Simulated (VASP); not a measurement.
Here is a VASP 6.6.1 calculation.

Contents of INCAR:

```
SYSTEM = GeMo3Pt
PREC     = Accurate       ! precision mode
ENCUT    = 500            ! plane-wave cutoff, eV
EDIFF    = 1E-6           ! SCF threshold, eV
ISMEAR   = 0              ! smearing method
SIGMA    = 0.1            ! smearing width, eV
LREAL    = .False.        ! projectors in reciprocal space
LASPH    = .True.         ! aspherical terms in the spheres
NELM     = 120            ! most SCF steps
ALGO     = Normal         ! electronic algorithm
ISIF     = 2              ! what is computed and relaxed
LWAVE    = .False.        ! write WAVECAR
LCHARG   = .False.        ! write CHGCAR
GGA      = PE             ! functional
NBANDS   = 77             ! bands
GGA_COMPAT= .False.
```

File KPOINTS:

```
regular mesh
0
Gamma
  6 6 6
  0 0 0
```

The input POSCAR:

```
GeMo3Pt
1.0
    3.8972243494      2.2500635272      3.0889202210
   -3.8972243494      2.2500635272      3.0889202210
    0.0000000000     -4.5001270545      3.0889202209
Ge Mo Pt
2 6 2
Direct
    0.2500000000      0.2500000000      0.2500000000
    0.7500000000      0.7500000000      0.7500000000
    0.9154427562      0.5845572438      0.2500000000
    0.2500000000      0.9154427562      0.5845572438
    0.5845572438      0.2500000000      0.9154427562
    0.0845572438      0.4154427562      0.7500000000
    0.7500000000      0.0845572438      0.4154427562
    0.4154427562      0.7500000000      0.0845572438
    0.0000000000      0.0000000000      0.0000000000
    0.5000000000      0.5000000000      0.5000000000
```

Potentials or basis: VASP PAW PBE potentials, release 64 (Ge_d, Mo_sv, Pt).

Launch:

```console
$ cat potpaw_PBE.64/Ge_d/POTCAR potpaw_PBE.64/Mo_sv/POTCAR potpaw_PBE.64/Pt/POTCAR > POTCAR
$ mpirun -np 1 vasp_std > vasp.out
```

Problem. Predict the band gap on the k mesh.

Solution. Zero (bands 66 and 67 overlap by 0.40 eV).

Problem. Estimate the largest force.

Solution. 0.011 eV/Å.

Problem. Predict the pressure.

Solution. 0.3 GPa.

Stress tensor (GPa, compression positive):
```
0.20 0.00 0.00
0.00 0.20 0.00
0.00 0.00 0.36
```

Caveat: spin-orbit coupling is left out, which moves the levels of the heavy elements.

Timing: the PBE single point behind this (10 atoms in its input) took 6.8 min of wall time on one MPI rank of virtual AMD Turin. The host was shared with other jobs.
